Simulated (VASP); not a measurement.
Wanted: the native input for a VASP 6.6.1 run.

| Property | Result |
| --- | --- |
| Task | single point |
| Functional | PBE |
| Potentials or basis | VASP PAW PBE potentials, release 64 (Cu, B, O) |
| Cutoff | 600 eV |
| k mesh | 5 × 5 × 5 |
| Occupations | fermi-dirac, width 0.0412 eV |
| Spin | collinear spin |
| Starting moments | [1.0, 1.0, 1.0, 1.0, 0.0, 0.0, 0.0, 0.0, 0.0, 0.0, 0.0, 0.0, 0.0, 0.0] μB |
| Hubbard terms | Cu d U = 1.15 eV |
| Dipole correction | no |
| Further INCAR settings | ALGO = Normal; EDIFF = 1e-06; NBANDS = 66 |

The structure of Cu2BO4 lies in POSCAR:

```
Cu2BO4
1.0
    0.0000000000      3.9126527247      3.9126527247
    3.9126527247      0.0000000000      3.9126527247
    3.9126527247      3.9126527247      0.0000000000
Cu B O
4 2 8
Direct
    0.6250000000      0.6250000000      0.6250000000
    0.1250000000      0.6250000000      0.6250000000
    0.6250000000      0.6250000000      0.1250000000
    0.6250000000      0.1250000000      0.6250000000
    0.0000000000      0.0000000000      0.0000000000
    0.2500000000      0.2500000000      0.2500000000
    0.3616174627      0.3616174627      0.3616174627
    0.3348523881      0.8883825373      0.8883825373
    0.3616174627      0.3616174627      0.9151476119
    0.8883825373      0.3348523881      0.8883825373
    0.9151476119      0.3616174627      0.3616174627
    0.8883825373      0.8883825373      0.8883825373
    0.3616174627      0.9151476119      0.3616174627
    0.8883825373      0.8883825373      0.3348523881
```

The input as run:

INCAR

```
SYSTEM = Cu2BO4
ALGO = Normal
EDIFF = 1E-6
ENCUT = 600
GGA = PE
GGA_COMPAT = .FALSE.
ISIF = 2
ISMEAR = -1
ISPIN = 2
LASPH = .TRUE.
LCHARG = .FALSE.
LDAU = .TRUE.
LDAUJ = 0 0 0
LDAUL = 2 -1 -1
LDAUPRINT = 1
LDAUTYPE = 2
LDAUU = 1.15 0 0
LMAXMIX = 4
LORBIT = 11
LREAL = .FALSE.
LWAVE = .FALSE.
MAGMOM = 1 1 1 1 0 0 0 0 0 0 0 0 0 0
NBANDS = 66
NELM = 200
PREC = Accurate
SIGMA = 0.0412
```

KPOINTS

```
k-points
0
G
  5 5 5
  0 0 0
```

Potentials or basis: VASP PAW PBE potentials, release 64 (Cu, B, O).

The run is started by

```console
$ cat potpaw_PBE.64/Cu/POTCAR potpaw_PBE.64/B/POTCAR potpaw_PBE.64/O/POTCAR > POTCAR
$ mpirun -np 1 vasp_std > vasp.out
```

It gave:

```
Pressure                                              : -0.8 GPa
Largest force                                         : 0.114 eV/Å
Band gap on the k mesh                                : zero (filled and empty bands overlap)
Net moment                                            : 5.97 μB per cell
Site moments                                          : Cu +0.69; B -0.01; O +0.36 μB
Valence electrons inside the program's atomic spheres : Cu 9.80; B 1.85; O 5.03
```

Wall time 6.4 min on 1 thread of Intel(R) Xeon(R) Processor (Emerald Rapids) (shared host), peak memory 0.48 GiB.
